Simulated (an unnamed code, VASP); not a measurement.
# One calculation of CdS, two programs

```xyz
4
Lattice="4.1646 0.0000 0.0000 -2.0823 3.6066 0.0000 0.0000 0.0000 6.7680" Properties=species:S:1:pos:R:3 pbc="T T T"
Cd    2.0823    1.2022    3.3845
Cd    0.0000    2.4044    0.0005
S     2.0823    1.2022    5.9351
S     0.0000    2.4044    2.5511
```

Change from the starting cell: strained cell.

Alike in both runs: task relaxation of the atoms; functional LDA; k mesh 9 × 9 × 4; occupations gaussian, width 0.02 eV; no spin polarisation.

|  | VASP | unnamed code |
| --- | --- | --- |
| version | VASP 6.6.1 | unnamed code |
| potentials or method | VASP PAW LDA potentials, release 64 (Cd, S) | scalar-relativistic, plane waves, PAW |
| plane-wave cutoff (eV) | 520 | 420 |
| valence electrons in the cell | 36 | 52 |

```csv
,VASP,unnamed code,unnamed code less VASP
"gap on the k mesh at the Fermi level, each at its own relaxed structure (eV)",0.91,0.89,-0.027
```

The unnamed code warns that its potentials were made for another functional, while VASP's fit it. LDA's correlation is that of Perdew and Zunger in VASP and of Perdew and Wang (1992) in the unnamed code. VASP's potentials hold 36 valence electrons a cell and the unnamed code's 52, so a difference there can come from the potentials and not from the codes. The unnamed code's warnings: stress scf threshold loose.

Noted on VASP's run: the relaxation stopped at its first step, so nothing moved.

Time and hardware:

|  | VASP | unnamed code |
| --- | --- | --- |
| wall time | not given | 10 s |
| run on | 1 core | 2 threads |
| processor | Intel Xeon 6975P-C (Granite Rapids) | Intel Xeon Platinum 8259CL (Skylake/Cascade Lake) |
| launch command | `mpirun -np 1 vasp_std > vasp.out` | `dft run input.yaml --threads 2 --pin off --max-ram 6144MiB --backend cpu --events-out ev --progress --plain --runs-dir out` |

Each run was timed once on a host shared with other jobs, which can slow it. The unnamed code's time covers its whole relaxation, of 2 steps. The unnamed code was a development build.
